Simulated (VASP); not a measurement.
## TiO2: single point with PBE+D3(BJ)

System: TiO2, a slab with vacuum.

```xyz
3
Lattice="2.9270 0.0000 0.0000 -1.4635 2.5349 0.0000 0.0000 0.0000 32.0000" Properties=species:S:1:pos:R:3 pbc="T T T"
Ti    0.0000    0.0000   16.0000
O     0.0000    1.6899   17.0110
O     1.4635    0.8450   14.9890
```

| Item | Value |
| --- | --- |
| Program | VASP 6.6.1 |
| Task | single point |
| Functional | PBE |
| Dispersion | D3(BJ) |
| Potentials or basis | VASP PAW PBE potentials, release 64 (Ti_sv, O_h) |
| Cutoff | 1000 eV |
| k mesh | 9 × 9 × 1 |
| Occupations | gaussian, width 0.02 eV |
| Spin | no spin polarisation |
| Dipole correction | yes |
| Further INCAR settings | ALGO = Normal; EDIFF = 1e-06; NBANDS = 19; NELMDL = -8 |

The largest force is 0.370 eV/Å, the band gap on the k mesh is 2.89 eV (least direct gap 2.91 eV) and the dispersion energy per atom is -0.139 eV.

Forces on the atoms (eV/Å):
```
Ti   0.000  0.000  0.000
O    0.000  0.000 -0.370
O    0.000  0.000  0.370
```

Levels at points of the mesh, in eV from the valence-band top:
```
           k point  band 8  band 9  band 10  band 11  band 12  band 13  band 14  band 15  band 16  band 17
(0.00, 0.00, 0.00)   -3.34   -3.34    -0.61    -0.03    -0.03     2.89     2.89     4.50     6.95     6.95
```

Run time: 7.2 min on 1 thread of Intel(R) Xeon(R) Platinum 8259CL CPU @ 2.50GHz (Skylake/Cascade Lake), on a shared host, peak memory 0.69 GiB.
